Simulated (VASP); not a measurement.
Set up this calculation in VASP 6.6.1, as the native input.

* Task: single point
* Functional: PBE
* Potentials or basis: VASP PAW PBE potentials, release 64 (Ga_d, Sb)
* Cutoff: 500 eV
* k mesh: 12 × 12 × 12
* Occupations: gaussian, width 0.1 eV
* Spin: no spin polarisation
* Dipole correction: no
* Further INCAR settings: ALGO = Normal; EDIFF = 1e-06; NBANDS = 16

The structure of GaSb lies in POSCAR:

```
GaSb
1.0
    0.0000000000      3.2072123895      3.2072123895
    3.2072123895      0.0000000000      3.2072123895
    3.2072123895      3.2072123895      0.0000000000
Ga Sb
1 1
Direct
    0.0000000000      0.0000000000      0.0000000000
    0.2500000000      0.2500000000      0.2500000000
```

The input as run:

INCAR

```
PREC = Accurate
ENCUT = 500
EDIFF = 1E-6
ISMEAR = 0
SIGMA = 0.1
LREAL = False
LASPH = True
NELM = 120
ALGO = Normal
ISIF = 2
LWAVE = False
LCHARG = False
GGA = PE
NBANDS = 16
GGA_COMPAT = False
```

KPOINTS

```
regular mesh
0
Gamma
  12 12 12
```

Potentials or basis: VASP PAW PBE potentials, release 64 (Ga_d, Sb).

Command:

```console
$ cat potpaw_PBE.64/Ga_d/POTCAR potpaw_PBE.64/Sb/POTCAR > POTCAR
$ mpirun -np 1 vasp_std > vasp.out
```

It gave:

```
Pressure               : -3.3 GPa
Band gap on the k mesh : zero (filled and empty bands touch)
```

Caveat: the cell stands under tension; semilocal functionals underestimate gaps, and a narrow one can read as zero; spin-orbit coupling is left out, which moves the levels of the heavy elements.

Wall time 49 s on 1 thread of Intel Xeon 8481C, with other jobs on the host, peak memory 0.25 GiB.
